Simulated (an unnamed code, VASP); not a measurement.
## One calculation of TiWN2, two programs

INCAR

```
SYSTEM = TiWN2
PREC = Accurate
ENCUT = 520
EDIFF = 1E-6
ISMEAR = 0
SIGMA = 0.2
LREAL = .FALSE.
LASPH = .TRUE.
NELM = 60
ALGO = Normal
ISIF = 2
LWAVE = .FALSE.
LCHARG = .TRUE.
GGA = PE
LELF = .TRUE.
LVHAR = .TRUE.
NBANDS = 46
```

Contents of KPOINTS:

```
Automatic mesh
0
G
  8 4 4
  0 0 0
```

POSCAR

```
TiWN2
1.0
    2.8689499000      0.0000000000      0.0000000000
    0.0000000001      4.9691669911      0.0000000000
    0.0000000000      0.0000000000      5.6229639453
Ti W N
2 2 4
Direct
    0.0000000000      0.3333333333      0.5000000000
    0.5000000000      0.8333333333      0.5000000000
    0.0000000000      0.3333333333      0.0000000000
    0.5000000000      0.8333333333      0.0000000000
    0.5000000000      0.5000000000      0.7582345735
    0.0000000000      0.0000000000      0.7582345735
    0.5000000000      0.5000000000      0.2417654265
    0.0000000000      0.0000000000      0.2417654265
```

Input for the unnamed code:

```yaml
crystal:
  lattice:
    - [2.8689499, 0.0, 0.0]
    - [1.0e-10, 4.9691669911, 0.0]
    - [0.0, 0.0, 5.6229639453]
  atoms:
    - { symbol: Ti, position: [0.0, 0.3333333333, 0.5] }
    - { symbol: Ti, position: [0.5, 0.8333333333, 0.5] }
    - { symbol: W, position: [0.0, 0.3333333333, 0.0] }
    - { symbol: W, position: [0.5, 0.8333333333, 0.0] }
    - { symbol: "N", position: [0.5, 0.5, 0.7582345735] }
    - { symbol: "N", position: [0.0, 0.0, 0.7582345735] }
    - { symbol: "N", position: [0.5, 0.5, 0.2417654265] }
    - { symbol: "N", position: [0.0, 0.0, 0.2417654265] }
basis:
  ecutwfc: 420
kpoints:
  mp_grid: { grid: [8, 4, 4] }
hamiltonian:
  xc: pbe
scf:
  occupations: { method: gaussian, width: 0.2 }
  lower_state_search: "off"
output:
  forces: true
  stress: true
  eigenvalues: true
```

Alike in both runs: task single point; functional PBE; k mesh 8 × 4 × 4; occupations gaussian, width 0.2 eV; no spin polarisation.

```csv
,VASP,unnamed code
version,VASP 6.6.1,unnamed code
potentials or method,"VASP PAW PBE potentials, release 64 (Ti_sv, W_sv, N), cutoff 520 eV","scalar-relativistic, plane waves, PAW"
valence electrons in the cell,72,72
```

```csv
,VASP,unnamed code,unnamed code less VASP
gap on the k mesh at the Fermi level (eV),none,none,-
pressure (GPa),1.1,0.0,-1.07
"traceless stress, the component that is largest in VASP (GPa)",-0.10,-0.02,+0.080
rms of the force components (eV/Å),0.031,0.006,-0.0246
```

Atom by atom the forces differ by 0.025 eV/Å (rms over components). A gap of «none» marks a metal or a gap that the smearing closes.

Spin-orbit coupling is off throughout.

Run times:

- unnamed code: 12 s of wall time on 1 thread of an Intel Xeon at 2.7 GHz, started by `dft run input.yaml --threads 1 --pin off --max-ram 2560MiB --backend cpu --events-out ev --progress --plain --runs-dir out`.

Each run was timed once on a host shared with other jobs, which can slow it. A time includes anything else that the run computed. The unnamed code was a development build.
